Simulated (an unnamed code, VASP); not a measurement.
Two plane-wave programs on CaF2

INCAR

```
SYSTEM = CaF2
ALGO = Normal
EDIFF = 1E-6
ENCUT = 600
GGA = PE
GGA_COMPAT = .False.
ISIF = 2
ISMEAR = 0
LASPH = .True.
LCHARG = .False.
LREAL = .False.
LWAVE = .False.
NBANDS = 19
NELM = 120
PREC = Accurate
SIGMA = 0.05
```

The input KPOINTS:

```
k-points
0
Gamma
  8 8 8
  0 0 0
```

The input POSCAR:

```
CaF2
1.0
    0.0000000000      2.7552183365      2.7276661531
    2.7552183365      0.0000000000      2.7276661531
    2.7552183365      2.7552183365      0.0000000000
Ca F
1 2
Direct
    0.0000000000      0.0000000000      0.0000000000
    0.2500000000      0.2500000000      0.2500000000
    0.7500000000      0.7500000000      0.7500000000
```

Input for the unnamed code:

```yaml
crystal:
  lattice:
    - [0.0, 2.7552183365, 2.7276661531]
    - [2.7552183365, 0.0, 2.7276661531]
    - [2.7552183365, 2.7552183365, 0.0]
  atoms:
    - { symbol: Ca, position: [0.0, 0.0, 0.0] }
    - { symbol: F, position: [0.25, 0.25, 0.25] }
    - { symbol: F, position: [0.75, 0.75, 0.75] }
basis:
  ecutwfc: 420
kpoints:
  mp_grid: { grid: [8, 8, 8] }
hamiltonian:
  xc: pbe
scf:
  occupations: { method: gaussian, width: 0.05 }
output:
  forces: true
  stress: true
  eigenvalues: true
```

Change from the starting cell: strain -0.0100 x Voigt [0, 0, 1, 0, 0, 0], atoms carried along.

Alike in both runs: task single point; functional PBE; k mesh 8 × 8 × 8; occupations gaussian, width 0.05 eV; no spin polarisation.

|  | VASP | unnamed code |
| --- | --- | --- |
| version | VASP 6.6.1 | unnamed code |
| potentials or method | VASP PAW PBE potentials, release 64 (Ca_sv, F), cutoff 600 eV | scalar-relativistic, plane waves, PAW |
| valence electrons in the cell | 24 | 24 |

```csv
,VASP,unnamed code,unnamed code less VASP
gap on the k mesh at the Fermi level (eV),7.14,7.16,+0.020
least direct gap on the mesh (eV),7.39,7.41,+0.019
pressure (GPa),1.0,0.8,-0.20
"traceless stress, the component that is largest in VASP (GPa)",0.77,0.78,+0.007
```

The functional is the same, so the differences come from potentials, cutoffs and numerics.

How long it took:

|  | unnamed code | VASP |
| --- | --- | --- |
| wall time | 2.2 s | not given |
| run on | 1 thread | 1 core |
| processor | AMD EPYC 7R43 (Zen 3) | Intel Xeon 8259CL |
| launch command | `dft run input.yaml --threads 1 --pin off --max-ram 2560MiB --backend cpu --events-out ev --progress --plain --runs-dir out` | `mpirun -np 1 vasp_std > vasp.out` |

Each time is that of a single run on a shared host, so it is rough. A run may also have computed things that aren't shown. The unnamed code was a development build.
